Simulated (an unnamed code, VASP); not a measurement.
One calculation of BN, two programs

The input INCAR:

```
SYSTEM = BN
  PREC = Accurate
  ENCUT = 600
  EDIFF = 1E-7
  ISMEAR = 0
  SIGMA = 0.02
  LREAL = .False.
  LASPH = .True.
  NELM = 120
  ALGO = Normal
  ISIF = 3
  LWAVE = .False.
  LCHARG = .False.
  IBRION = 2
  NSW = 100
  EDIFFG = -0.002
  GGA_COMPAT = .False.
  NELMIN = 4
```

The input KPOINTS:

```
Automatic mesh
0
Gamma
  12 12 12
  0 0 0
```

Contents of POSCAR:

```
BN
1.0
    0.0000000000      1.7899407191      1.7899407191
    1.7899407191      0.0000000000      1.7899407191
    1.7899407191      1.7899407191      0.0000000000
B N
1 1
Direct
    0.0000000000      0.0000000000      0.0000000000
    0.2500000000      0.2500000000      0.2500000000
```

Input for the unnamed code:

```yaml
crystal:
  lattice:
    - [0.0, 1.7899407191, 1.7899407191]
    - [1.7899407191, 0.0, 1.7899407191]
    - [1.7899407191, 1.7899407191, 0.0]
  atoms:
    - { symbol: B, position: [0.0, 0.0, 0.0] }
    - { symbol: "N", position: [0.25, 0.25, 0.25] }
basis:
  ecutwfc: 420
kpoints:
  mp_grid: { grid: [12, 12, 12] }
hamiltonian:
  xc: lda
  pseudopotentials: { kind: paw, paw: { folder: soft_1 } }
scf:
  occupations: { method: gaussian, width: 0.02 }
output:
  forces: true
  stress: true
  eigenvalues: true
relax:
  adjacent_minimum: "off"
  f_tol: 0.002
  max_steps: 80
  cell: { stress_tol: 0.02 }
```

Alike in both runs: task relaxation of cell and atoms; functional LDA; k mesh 12 × 12 × 12; occupations gaussian, width 0.02 eV; no spin polarisation.

|  | VASP | unnamed code |
| --- | --- | --- |
| version | VASP 6.6.1 | unnamed code |
| potentials or method | VASP PAW LDA potentials, release 64 (B, N) | scalar-relativistic, plane waves, PAW |
| plane-wave cutoff (eV) | 600 | 420 |
| valence electrons in the cell | 8 | 8 |

The unnamed code gave:

* gap on the k mesh at the Fermi level, each at its own relaxed structure (eV): 4.39
* relaxed volume (Å³/atom): 5.73
* relaxed length of the cell vector where the two differ most in proportion (Å): 2.531

Q: What did VASP give for the same quantities?

A: gap on the k mesh at the Fermi level, each at its own relaxed structure (eV): 4.38; relaxed volume (Å³/atom): 5.75; relaxed length of the cell vector where the two differ most in proportion (Å): 2.533.

The unnamed code warns that its potentials were made for another functional, while VASP's fit it. LDA's correlation is that of Perdew and Zunger in VASP and of Perdew and Wang (1992) in the unnamed code.

Run times:

- unnamed code: 1.1 s of wall time on 2 threads of an Intel Xeon 6975P-C (Granite Rapids), started by `dft run input.yaml --threads 2 --pin off --max-ram 5120MiB --backend cpu --events-out ev --progress --plain --runs-dir out`.

Each time is that of a single run on a shared host, so it is rough. The unnamed code's time covers its whole relaxation, of 2 steps. The unnamed code was a development build. These times show the scale of the cost.
